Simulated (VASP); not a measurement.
A run of VASP 6.6.1 is set up as follows.

File INCAR:

```
SYSTEM = Ca
  PREC = Accurate
  ENCUT = 520
  EDIFF = 1E-8
  ISMEAR = -1
  SIGMA = 0.03
  LREAL = .False.
  LASPH = .True.
  NELM = 100
  ALGO = Normal
  ISIF = 2
  LWAVE = .False.
  LCHARG = .False.
  GGA = PE
  LEFG = .True.
  NBANDS = 28
```

The input KPOINTS:

```
regular mesh
0
Gamma
  7 7 5
  0 0 0
```

The input POSCAR:

```
Ca
1.0
    3.4629657000     -3.6694915100      0.0000000000
    3.4629657000      3.6694915100      0.0000000000
    0.0000000000      0.0000000000      7.0091196500
Ca
4
Direct
    0.1617894600      0.8382105400      0.1965141100
    0.8382105400      0.1617894600      0.8034858900
    0.3382105400      0.6617894600      0.6965141100
    0.6617894600      0.3382105400      0.3034858900
```

Potentials or basis: VASP PAW PBE potentials, release 64 (Ca_sv).

Launch:

```bash
$ cat potpaw_PBE.64/Ca_sv/POTCAR > POTCAR
$ mpirun -np 1 vasp_std > vasp.out
```

Task: Estimate the pressure.

Result: -0.2 GPa.

Task: Estimate the band gap on the k mesh.

Result: Zero (bands 20 and 21 overlap by 0.34 eV).

Task: Estimate the largest force.

Result: 0.035 eV/Å.

Forces on the atoms (eV/Å):
```
Ca   0.000 -0.028 -0.021
Ca   0.000  0.028  0.021
Ca   0.000  0.028 -0.021
Ca   0.000 -0.028  0.021
```

Caveat: without QUAD_EFG the Cq values of the log hold for a quadrupole moment of 1 mb, not for the nuclei.

Cost: the VASP run behind this (4 atoms in its input) took 4.1 min of wall time on one MPI rank of Intel Xeon Platinum 8488C (Sapphire Rapids). The host was shared with other jobs.
